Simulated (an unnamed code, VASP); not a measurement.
## SiC: VASP beside the unnamed code

```
CELL_PARAMETERS angstrom
-3.10840 3.61713 2.53317
3.10840 -3.61713 2.53317
3.10840 3.61713 -2.53317
ATOMIC_POSITIONS crystal
Si 0.34491 0.39600 0.74091
Si 0.15509 0.89600 0.05110
Si 0.84491 0.10400 0.94890
Si 0.65509 0.60400 0.25909
Si 0.75000 0.25000 0.50000
Si 0.25000 0.75000 0.50000
C 0.34491 0.10400 0.44890
C 0.15509 0.60400 0.75909
C 0.25000 0.25000 0.00000
C 0.75000 0.75000 0.00000
C 0.84491 0.39600 0.24091
C 0.65509 0.89600 0.55110
```

Alike in both runs: task relaxation of cell and atoms; functional PBE; k mesh 4 × 4 × 4; occupations gaussian, width 0.1 eV; no spin polarisation.

```csv
,VASP,unnamed code
version,VASP 6.6.1,unnamed code
potentials or method,"VASP PAW PBE potentials, release 64 (Si, C), cutoff 600 eV","scalar-relativistic, plane waves, PAW"
valence electrons in the cell,48,48
```

|  | VASP | unnamed code | unnamed code less VASP |
| --- | --- | --- | --- |
| gap on the k mesh at the Fermi level, each at its own relaxed structure (eV) | 1.32 | 1.32 | -0.002 |
| relaxed volume (Å³/atom) | 10.93 | 10.93 | -0.002 |
| relaxed cell length with the largest relative difference (Å) | 5.636 | 5.637 | +0.0001 |

Noted on VASP's run: the volume moved by over 15 %.

Run times:

- unnamed code: 46 s of wall time on 1 thread of an Intel Xeon Platinum 8259CL (Skylake/Cascade Lake), started by `dft run input.yaml --threads 1 --pin off --max-ram 2560MiB --backend cpu --events-out ev --progress --plain --runs-dir out`.

Each time is that of a single run on a shared host, so it is rough. The unnamed code's time covers its whole relaxation, of 8 steps. The unnamed code was a development build.
